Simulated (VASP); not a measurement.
# Ag (Fm-3m) in VASP: a series of runs

Runs on Ag. Level: r2SCAN. Tasks: single point, relaxation of cell and atoms.

Program: VASP 6.6.1. These are calculated values, not measurements. Logs are shortened: lines on timing, memory, paths and dates and some standing lists are left out, and cuts for length are marked.

## (1) The cell of the first run

The structure is cubic, space group Fm-3m (No. 225). The conventional cell has a = 4.104 Å, b = 4.104 Å, c = 4.104 Å, α = 90.00°, β = 90.00°, γ = 90.00°. Within 3.8 Å of Ag (site symmetry m-3m) lie 12 Ag at 2.90 Å.

## (2) Single point, r2SCAN

POSCAR

```
Ag
1.0
    0.0000000000      2.0519547516      2.0519547516
    2.0519547516      0.0000000000      2.0519547516
    2.0519547516      2.0519547516      0.0000000000
Ag
1
Direct
    0.0000000000      0.0000000000      0.0000000000
```

INCAR.step1

```
ALGO = Normal
EDIFF = 1E-4
ENCUT = 520
GGA = PE
ISMEAR = 0
LASPH = T
LCHARG = F
LREAL = F
LWAVE = T
NBANDS = 12
NELM = 80
PREC = Accurate
SIGMA = 0.1
```

INCAR.step2

```
ALGO = Normal
EDIFF = 1E-6
ENCUT = 520
ISIF = 2
ISMEAR = 0
ISTART = 1
LASPH = T
LCHARG = T
LELF = T
LMIXTAU = T
LREAL = F
LVHAR = T
LWAVE = F
METAGGA = R2SCAN
NBANDS = 12
NELM = 80
PREC = Accurate
SIGMA = 0.1
```

KPOINTS

```
k-points
0
Gamma
  18 18 18
```

Potentials or basis: VASP PAW PBE potentials, release 64 (Ag).

Command:

```bash
> cat potpaw_PBE.64/Ag/POTCAR > POTCAR
> cp INCAR.step1 INCAR
> mpirun -np 1 vasp_std > vasp.out
> cp INCAR.step2 INCAR
> mpirun -np 1 vasp_std > vasp.out
```

OUTCAR:

```text
EDIFF = 1E-6
   ENCUT = 520
   ISIF = 2
   ISMEAR = 0
   ISTART = 1
   LASPH = T
   LREAL = F
   METAGGA = R2SCAN
   NELM = 80
   PREC = Accurate

 ion  position               nearest neighbor table
   1  0.000  0.000  0.000-

  LATTYP: Found a face centered cubic cell.
 ALAT       =     4.1039095032

  Lattice vectors:

 A1 = (   0.0000000000,   2.0519547516,   2.0519547516)
 A2 = (   2.0519547516,   0.0000000000,   2.0519547516)
 A3 = (   2.0519547516,   2.0519547516,   0.0000000000)

Analysis of symmetry for initial positions (statically):
=====================================================================
 Subroutine PRICEL returns:
 Original cell was already a primitive cell.

 Routine SETGRP: Setting up the symmetry group for a
 face centered cubic supercell.

 Subroutine GETGRP returns: Found 48 space group operations
 (whereof 48 operations were pure point group operations)
 out of a pool of 48 trial point group operations.

The static configuration has the point symmetry O_h .

Analysis of symmetry for dynamics (positions and initial velocities):
=====================================================================
 Subroutine PRICEL returns:
 Original cell was already a primitive cell.

 Routine SETGRP: Setting up the symmetry group for a
 face centered cubic supercell.

 Subroutine GETGRP returns: Found 48 space group operations
 (whereof 48 operations were pure point group operations)
 out of a pool of 48 trial point group operations.

The dynamic configuration has the point symmetry O_h .

 Subroutine INISYM returns: Found 48 space group operations
 (whereof 48 operations are pure point group operations),
 and found     1 'primitive' translations

----------------------------------------------------------------------------------------

                                     Primitive cell

  volume of cell :      17.2796

  direct lattice vectors                    reciprocal lattice vectors
     0.000000000  2.051954752  2.051954752    -0.243670090  0.243670090  0.243670090
     2.051954752  0.000000000  2.051954752     0.243670090 -0.243670090  0.243670090
     2.051954752  2.051954752  0.000000000     0.243670090  0.243670090 -0.243670090

  length of vectors
     2.901902239  2.901902239  2.901902239     0.422048977  0.422048977  0.422048977

  position of ions in fractional coordinates (direct lattice)
     0.000000000  0.000000000  0.000000000

  ion indices of the primitive-cell ions
   primitive index   ion index
                 1           1

----------------------------------------------------------------------------------------

 KPOINTS: k-points

Automatic generation of k-mesh.
 Grid dimensions read from file:
 generate k-points for:   18   18   18

 Generating k-lattice:

  Cartesian coordinates                     Fractional coordinates (reciprocal lattice)
    -0.013537227  0.013537227  0.013537227     0.055555556  0.000000000  0.000000000
     0.013537227 -0.013537227  0.013537227     0.000000000  0.055555556  0.000000000
     0.013537227  0.013537227 -0.013537227     0.000000000  0.000000000  0.055555556

  Length of vectors
     0.023447165  0.023447165  0.023447165

  Shift w.r.t. Gamma in fractional coordinates (k-lattice)
     0.000000000  0.000000000  0.000000000

 Subroutine IBZKPT returns following result:
 ===========================================

 Found    195 irreducible k-points:

 Following reciprocal coordinates:
            Coordinates               Weight
  0.000000  0.000000  0.000000      1.000000
  0.055556  0.000000  0.000000      8.000000
  0.111111  0.000000  0.000000      8.000000
  0.166667  0.000000  0.000000      8.000000
  0.222222  0.000000  0.000000      8.000000
  0.277778  0.000000  0.000000      8.000000
[... 16 lines left out ...]
 -0.277778  0.055556  0.000000     24.000000
 -0.222222  0.055556  0.000000     24.000000
 [... further k-points ...]
   k-points           NKPTS =    195   k-points in BZ     NKDIM =    195   number of bands    NBANDS=     12
   number of dos      NEDOS =    301   number of ions     NIONS =      1
   total plane-waves  NPLWV =  13824
   dimension x,y,z NGX =    24 NGY =   24 NGZ =   24
   dimension x,y,z NGXF=    48 NGYF=   48 NGZF=   48
   ions per type =               1
   NGX,Y,Z   is equivalent  to a cutoff of  13.75, 13.75, 13.75 a.u.
   NGXF,Y,Z  is equivalent  to a cutoff of  27.50, 27.50, 27.50 a.u.
 SYSTEM =  unknown system
   PREC   = accura    normal or accurate (medium, high low for compatibility)
   ISTART =      1    job   : 0-new  1-cont  2-samecut
   ICHARG =      0    charge: 1-file 2-atom 10-const
   ISPIN  =      1    spin polarized calculation?
   LNONCOLLINEAR =      F non collinear calculations
   LSORBIT =      F    spin-orbit coupling
   LASPH  =      T    aspherical Exc in radial PAW
   ENCUT  =  520.0 eV  38.22 Ry    6.18 a.u.   5.40  5.40  5.40*2*pi/ulx,y,z
   NELM   =     80;   NELMIN=  2; NELMDL=  0     # of ELM steps
   EDIFF  = 0.1E-05   stopping-criterion for ELM
   LREAL  =      F    real-space projection
   EDIFFG = 0.1E-04   stopping-criterion for IOM
   NSW    =      0    number of steps for IOM
   IBRION =     -1    ionic relax: 0-MD 1-quasi-New 2-CG
   NFREE  =      0    steps in history (QN), initial steepest desc. (CG)
   ISIF   =      2    stress and relaxation
   ISYM   =      2    0-nonsym 1-usesym 2-fastsym
   POTIM  = 0.5000    time-step for ionic-motion
   TEBEG  =    0.0;   TEEND  =   0.0 temperature during run
   PSTRESS=    0.0 pullay stress
   NELECT =      11.0000    total number of electrons
   NUPDOWN=      -1.0000    fix difference up-down
   EMIN   =  10.00;   EMAX   =-10.00  energy-range for DOS
   EFERMI =   0.00;   METHOD = LEGACY
   ISMEAR =     0;   SIGMA  =   0.10  broadening in eV -4-tet -1-fermi 0-gaus
   EFERMI_NEDOS =   21; number of points for ismear=-14 and -15
   IALGO  =     38    algorithm
   IMIX   =      4    mixing-type and parameters
     AMIX     =   0.40;   BMIX     =  1.00
     AMIX_MAG =   1.60;   BMIX_MAG =  1.00
  volume/ion in A,a.u.               =      17.28       116.61
  Fermi-wavevector in a.u.,A,eV,Ry     =   1.408298  2.661298 26.984485  1.983304
  Thomas-Fermi vector in A             =   2.530470
   LORBIT       =      0    0 simple, 1 ext, 2 COOP (PROOUT), +10 PAW based schemes
   METAGGA = R2SCAN    functional components
   LHFCALC =     F    Hartree Fock is set to
   AEXX    =    0.0000 exact exchange contribution
   IVDW    =     0    specifies the selected vdW correction
   LEPSILON=     F    determine dielectric tensor
   LRPA    =     F    only Hartree local field effects (RPA)
 non-spin polarized calculation
 Gauss-broadening in eV      SIGMA  =   0.10
  energy-cutoff  :      520.00
  volume of cell :       17.28
 maximum number of plane-waves:       483
 NGX is ok and might be reduce to    24
   NGX = 11   NGY = 11   NGZ = 11

 number of electron      10.9999999 magnetization

 Free energy of the ion-electron system (eV)
  ---------------------------------------------------
  ext. energy  EPLUGINS =         0.00000000
  ---------------------------------------------------
  free energy    TOTEN  =       -21.36075834 eV

  energy without entropy =      -21.35974691  energy(sigma->0) =      -21.36025263

 E-fermi :   8.2153     XC(G=0): -12.8764

 val. band max:        8.1824742679   @ k =   0.5000   0.1667   0.0556
 cond. band min:       8.3372465401   @ k =   0.5000   0.3333   0.1111
 fundamental gap:      0.1547722721
 Fermi energy:         8.2152695297

 k-point     1 :       0.0000    0.0000    0.0000
  band No.  band energies     occupation
      1       0.3898      2.00000
      2       3.1573      2.00000
      3       3.1573      2.00000
      4       3.1573      2.00000
      5       4.1775      2.00000
      6       4.1775      2.00000
      7      24.8688      0.00000
      8      28.5140      0.00000
      9      28.5140      0.00000
     10      28.5140      0.00000
     11      33.4389      0.00000
     12      34.4041      0.00000

 k-point     2 :       0.0556    0.0000    0.0000
  band No.  band energies     occupation
      1       0.4887      2.00000
      2       3.1352      2.00000
      3       3.1843      2.00000
      4       3.1843      2.00000
      5       4.1672      2.00000
      6       4.1672      2.00000
      7      24.8800      0.00000
      8      27.6345      0.00000
      9      28.5459      0.00000
     10      28.5459      0.00000
     11      33.4953      0.00000
     12      34.3108      0.00000

 k-point     3 :       0.1111    0.0000    0.0000
  band No.  band energies     occupation
      1       0.7733      2.00000
      2       3.0856      2.00000
      3       3.2546      2.00000
      4       3.2546      2.00000
      5       4.1472      2.00000
      6       4.1472      2.00000
      7      24.5693      0.00000
      8      26.2077      0.00000
      9      28.6194      0.00000
     10      28.6194      0.00000
     11      32.6488      0.00000
     12      33.9650      0.00000

 k-point     4 :       0.1667    0.0000    0.0000
  band No.  band energies     occupation
      1       1.1918      2.00000
      2       3.0724      2.00000
      3       3.3322      2.00000
      4       3.3322      2.00000
      5       4.1526      2.00000
      6       4.1526      2.00000
      7      22.9607      0.00000
      8      25.7815      0.00000
      9      28.6667      0.00000
     10      28.6667      0.00000
     11      31.9168      0.00000
     12      33.3236      0.00000

 k-point     5 :       0.2222    0.0000    0.0000
  band No.  band energies     occupation
      1       1.5930      2.00000
      2       3.2612      2.00000
      3       3.3645      2.00000
      4       3.3645      2.00000
      5       4.2326      2.00000
      6       4.2326      2.00000
      7      20.8062      0.00000
      8      25.6167      0.00000
      9      28.5785      0.00000
     10      28.5785      0.00000
     11      31.7338      0.00000
     12      32.5920      0.00000
[... 228 lines left out ...]
      1       1.7181      2.00000
      2       3.1549      2.00000
      3       3.2118      2.00000
      4       4.6970      2.00000
      5       4.7662      2.00000
      6       6.7706      2.00000
      7      13.8343      0.00000
      8      24.1601      0.00000
      9      26.0453      0.00000
     10      27.3747      0.00000
     11      31.7031      0.00000
     12      32.0552      0.00000

 k-point    22 :      -0.3333    0.0556    0.0000
  band No.  band energies     occupation
      1       1.7921      2.00000
      2       3.2229      2.00000
      3       3.2733      2.00000
      4       4.4263      2.00000
      5       4.5564      2.00000
      6       5.6414      2.00000
      7      15.7877      0.00000
      8      24.4104      0.00000
      9      26.3840      0.00000
     10      28.3028      0.00000
     11      31.5152      0.00000
     12      31.7605      0.00000

 k-point    23 :      -0.2778    0.0556    0.0000
  band No.  band energies     occupation
      1       1.8442      2.00000
      2       3.2885      2.00000
      3       3.3468      2.00000
      4       3.9054      2.00000
      5       4.3276      2.00000
      6       4.8888      2.00000
      7      17.9196      0.00000
      8      24.7239      0.00000
      9      26.9093      0.00000
     10      29.3613      0.00000
     11      31.2099      0.00000
     12      31.3696      0.00000

 k-point    24 :      -0.2222    0.0556    0.0000
  band No.  band energies     occupation
      1       1.7592      2.00000
      2       3.2161      2.00000
      3       3.3993      2.00000
      4       3.4513      2.00000
      5       4.1354      2.00000
      6       4.5156      2.00000
      7      20.1329      0.00000
      8      25.0295      0.00000
      9      27.4621      0.00000
     10      30.0456      0.00000
     11      30.7230      0.00000
     12      31.6977      0.00000

 [... further k-points ...]
[... 5 lines left out ...]
  --------------------------------------------------------------------------------------
  -------------------------------------------------------------------------------------
  Total        0.0138422      0.0138422      0.0138422     -0.0000000     -0.0000000     -0.0000000
  in kB        1.2834632      1.2834632      1.2834632     -0.0000000     -0.0000000     -0.0000000
  external PRESSURE =       1.2834632 kB  Pullay stress =       0.0000000 kB

 VOLUME and BASIS-vectors are now :
 -----------------------------------------------------------------------------
  energy-cutoff  :      520.00
  volume of cell :       17.28
      direct lattice vectors                 reciprocal lattice vectors
     0.000000000  2.051954752  2.051954752    -0.243670090  0.243670090  0.243670090
     2.051954752  0.000000000  2.051954752     0.243670090 -0.243670090  0.243670090
     2.051954752  2.051954752  0.000000000     0.243670090  0.243670090 -0.243670090

 POSITION                                       TOTAL-FORCE (eV/Angst)
 -----------------------------------------------------------------------------------
      0.00000      0.00000      0.00000         0.000000      0.000000      0.000000
 -----------------------------------------------------------------------------------
    total drift:                               -0.000000      0.000000      0.000000

  FREE ENERGIE OF THE ION-ELECTRON SYSTEM (eV)
  ---------------------------------------------------
  free  energy   TOTEN  =       -21.3607583445 eV

  energy  without entropy=      -21.3597469136  energy(sigma->0) =      -21.36025263
```

Run time: 2.4 min. Hardware: 1 thread of Intel Xeon 8259CL, shared host; peak memory 0.18 GiB.

What came out:

```
Free energy            : -21.3608 eV
Pressure               : 0.1 GPa
Band gap on the k mesh : zero (an odd number of electrons rules out a gap without spin polarisation)
```

Levels at points of the mesh, in eV from the Fermi level:
```
           k point  band 2  band 3  band 4  band 5  band 6  band 7  band 8  band 9  band 10  band 11
(0.00, 0.00, 0.00)   -5.06   -5.06   -5.06   -4.04   -4.04   16.65   20.30   20.30    20.30    25.22
(0.50, 0.00, 0.00)   -5.08   -5.08   -3.24   -3.24   -0.26    3.67   15.89   18.50    18.50    23.44
(0.50, 0.50, 0.00)   -6.56   -3.28   -3.03   -3.03    1.77    6.90   11.10   11.10    17.55    17.72
```

Caveat: the PAW data sets were made with another functional, which shifts forces and pressure a little.

## (3) Relaxation of cell and atoms, r2SCAN

This run uses another cell than the first one, of 17.37 Å³/atom.

POSCAR

```
Ag
1.0
    0.0000000000      2.0554708021      2.0554708021
    2.0554708021      0.0000000000      2.0554708021
    2.0554708021      2.0554708021      0.0000000000
Ag
1
Direct
    0.0000000000      0.0000000000      0.0000000000
```

INCAR.step1

```
  PREC = Accurate
  ENCUT = 600
  ISMEAR = 0
  SIGMA = 0.1
  LREAL = False
  LASPH = True
  NELM = 100
  GGA = PE
  ALGO = Normal
  EDIFF = 1E-4
  LWAVE = True
  LCHARG = False
```

INCAR.step2

```
  PREC = Accurate
  ENCUT = 600
  EDIFF = 1E-6
  ISMEAR = 0
  SIGMA = 0.1
  LREAL = False
  LASPH = True
  NELM = 100
  ALGO = Normal
  ISIF = 3
  LWAVE = False
  LCHARG = False
  METAGGA = R2SCAN
  LMIXTAU = True
  IBRION = 2
  NSW = 80
  EDIFFG = -0.01
  ISTART = 1
```

KPOINTS

```
regular mesh
0
Gamma
  18 18 18
```

Potentials or basis: VASP PAW PBE potentials, release 64 (Ag).

Command:

```bash
> cat potpaw_PBE.64/Ag/POTCAR > POTCAR
> cp INCAR.step1 INCAR
> mpirun -np 1 vasp_std > vasp.out
> cp INCAR.step2 INCAR
> mpirun -np 1 vasp_std > vasp.out
```

Run time: 4.1 min. Hardware: 1 thread of Intel Xeon 8259CL, shared host; peak memory 0.18 GiB.

The run converged. Its results:

```
Free energy                           : -21.3603 eV
Relaxed volume                        : 17.30 Å³/atom
Relaxed cell                          : a = 2.903 Å, b = 2.903 Å, c = 2.903 Å, α = 60.00°, β = 60.00°, γ = 60.00°
Space group after relaxing (to 0.1 Å) : Fm-3m (No. 225)
Energy gained by relaxing             : 0.1 meV/atom
Ionic steps                           : 3
Pressure after relaxing               : 0.0 GPa
Band gap on the k mesh                : zero (an odd number of electrons rules out a gap without spin polarisation)
```

Final structure:
```
Ag
1.0
     0.00000    2.05272    2.05272
     2.05272    0.00000    2.05272
     2.05272    2.05272    0.00000
Ag
1
Direct
  0.00000 0.00000 0.00000
```

Levels at points of the mesh, in eV from the Fermi level:
```
           k point  band 2  band 3  band 4  band 5  band 6  band 7  band 8  band 9
(0.00, 0.00, 0.00)   -5.05   -5.05   -5.05   -4.04   -4.04   16.65   20.29   20.29
(0.50, 0.00, 0.00)   -5.08   -5.08   -3.24   -3.24   -0.26    3.66   15.89   18.49
(0.50, 0.50, 0.00)   -6.55   -3.28   -3.03   -3.03    1.77    6.89   11.09   11.09
```

Caveat: the PAW data sets were made with another functional, which shifts forces and pressure a little.
